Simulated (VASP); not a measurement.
A run of VASP 6.6.1 is set up as follows.

Contents of POSCAR:

```
HfN
1.0
    0.0000000000      2.3226670296      2.1368536672
    2.3226670296      0.0000000000      2.1368536672
    2.3226670296      2.3226670296      0.0000000000
Hf N
1 1
Direct
    0.0000000000      0.0000000000      0.0000000000
    0.5000000000      0.5000000000      0.5000000000
```

File INCAR.step1:

```
PREC = Accurate
ENCUT = 520
ISMEAR = 0
SIGMA = 0.15
LREAL = False
LASPH = True
NELM = 60
NBANDS = 14
GGA = PE
ALGO = Normal
EDIFF = 1E-4
LWAVE = True
LCHARG = False
```

INCAR.step2

```
PREC = Accurate
ENCUT = 520
EDIFF = 1E-7
ISMEAR = 0
SIGMA = 0.15
LREAL = False
LASPH = True
NELM = 60
ALGO = Normal
ISIF = 2
LWAVE = False
LCHARG = False
METAGGA = R2SCAN
LMIXTAU = True
NBANDS = 14
ISTART = 1
```

File KPOINTS:

```
regular mesh
0
Gamma
  20 20 20
```

Potentials or basis: VASP PAW PBE potentials, release 64 (Hf_pv, N).

The run is started by

```console
$ cat potpaw_PBE.64/Hf_pv/POTCAR potpaw_PBE.64/N/POTCAR > POTCAR
$ cp INCAR.step1 INCAR
$ mpirun -np 1 vasp_std > vasp.out
$ cp INCAR.step2 INCAR
$ mpirun -np 1 vasp_std > vasp.out
```

(1) What does it give for the band gap on the k mesh?

(2) Predict the pressure.

Answers

(1) zero (an odd number of electrons rules out a gap without spin polarisation).

(2) 3.5 GPa.

Caveat: the stress differs along the axes, from -12 to 35 GPa; the PAW data sets were made with another functional, which shifts forces and pressure a little; spin-orbit coupling is left out, which moves the levels of the heavy elements; an odd number of electrons without spin polarisation forces a metal; a magnetic or distorted state may lie lower.

The r2SCAN single point behind this (2 atoms in its input) took 7.5 min (wall time) on one MPI rank of Intel Xeon Platinum 8259CL (Skylake/Cascade Lake). The host was shared with other jobs.
